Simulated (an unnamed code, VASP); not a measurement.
## Two plane-wave programs on CdTe

Contents of INCAR:

```
SYSTEM = CdTe
  PREC = Accurate
  ENCUT = 500
  EDIFF = 1E-6
  ISMEAR = 0
  SIGMA = 0.05
  LREAL = .FALSE.
  LASPH = .TRUE.
  NELM = 120
  ALGO = Normal
  ISIF = 2
  LWAVE = .FALSE.
  LCHARG = .FALSE.
  GGA = PE
  NBANDS = 36
  GGA_COMPAT = .FALSE.
```

File KPOINTS:

```
Automatic mesh
0
G
  8 8 3
  0 0 0
```

File POSCAR:

```
CdTe
1.0
    3.3086866844     -3.3086866844      0.0000000000
    3.3086866844      0.0000000000     -3.3086866844
    6.4441682880      6.4441682880      6.4441682880
Cd Te
3 3
Direct
    0.6666666667      0.6666666667      0.1283939545
    0.0000000000      0.0000000000      0.8129791560
    0.3333333333      0.3333333333      0.4706865553
    0.6666666667      0.6666666667      0.8985523062
    1.0000000000      1.0000000000      0.5562597055
    0.3333333333      0.3333333333      0.2139671047
```

Input for the unnamed code:

```yaml
crystal:
  lattice:
    - [3.3086866844, -3.3086866844, 0.0]
    - [3.3086866844, 0.0, -3.3086866844]
    - [6.444168288, 6.444168288, 6.444168288]
  atoms:
    - { symbol: Cd, position: [0.6666666667, 0.6666666667, 0.1283939545] }
    - { symbol: Cd, position: [0.0, 0.0, 0.812979156] }
    - { symbol: Cd, position: [0.3333333333, 0.3333333333, 0.4706865553] }
    - { symbol: Te, position: [0.6666666667, 0.6666666667, 0.8985523062] }
    - { symbol: Te, position: [1.0, 1.0, 0.5562597055] }
    - { symbol: Te, position: [0.3333333333, 0.3333333333, 0.2139671047] }
basis:
  ecutwfc: 420
kpoints:
  mp_grid: { grid: [8, 8, 3] }
hamiltonian:
  xc: pbe
scf:
  occupations: { method: gaussian, width: 0.05 }
output:
  forces: true
  stress: true
  eigenvalues: true
```

Alike in both runs: task single point; functional PBE; k mesh 8 × 8 × 3; occupations gaussian, width 0.05 eV; no spin polarisation.

|  | VASP | unnamed code |
| --- | --- | --- |
| version | VASP 6.6.1 | unnamed code |
| potentials or method | VASP PAW PBE potentials, release 64 (Cd, Te), cutoff 500 eV | scalar-relativistic, plane waves, PAW |
| valence electrons in the cell | 54 | 108 |

```tsv
	VASP	unnamed code	unnamed code less VASP
gap on the k mesh at the Fermi level (eV)	0.63	0.63	+0.001
least direct gap on the mesh (eV)	0.63	0.63	+0.001
pressure (GPa)	1.6	1.5	-0.12
traceless stress, the component that is largest in VASP (GPa)	1.26	1.24	-0.018
rms of the force components (eV/Å)	0.642	0.633	-0.0089
```

Atom by atom the forces differ by 0.009 eV/Å (rms over components). VASP's potentials hold 54 valence electrons a cell and the unnamed code's 108, so a difference there can come from the potentials and not from the codes.

Neither program's run includes spin-orbit coupling.

How long it took:

|  | unnamed code | VASP |
| --- | --- | --- |
| wall time | 17 s | not given |
| run on | 2 threads | 1 core |
| processor | AMD EPYC 7R43 (Zen 3) | Intel Xeon 6975P-C |
| launch command | `dft run input.yaml --threads 2 --pin off --max-ram 5120MiB --backend cpu --events-out ev --progress --plain --runs-dir out` | `mpirun -np 1 vasp_std > vasp.out` |

Each time is that of a single run on a shared host, so it is rough. A run may also have computed things that aren't shown. The unnamed code was a development build. These times show the scale of the cost.
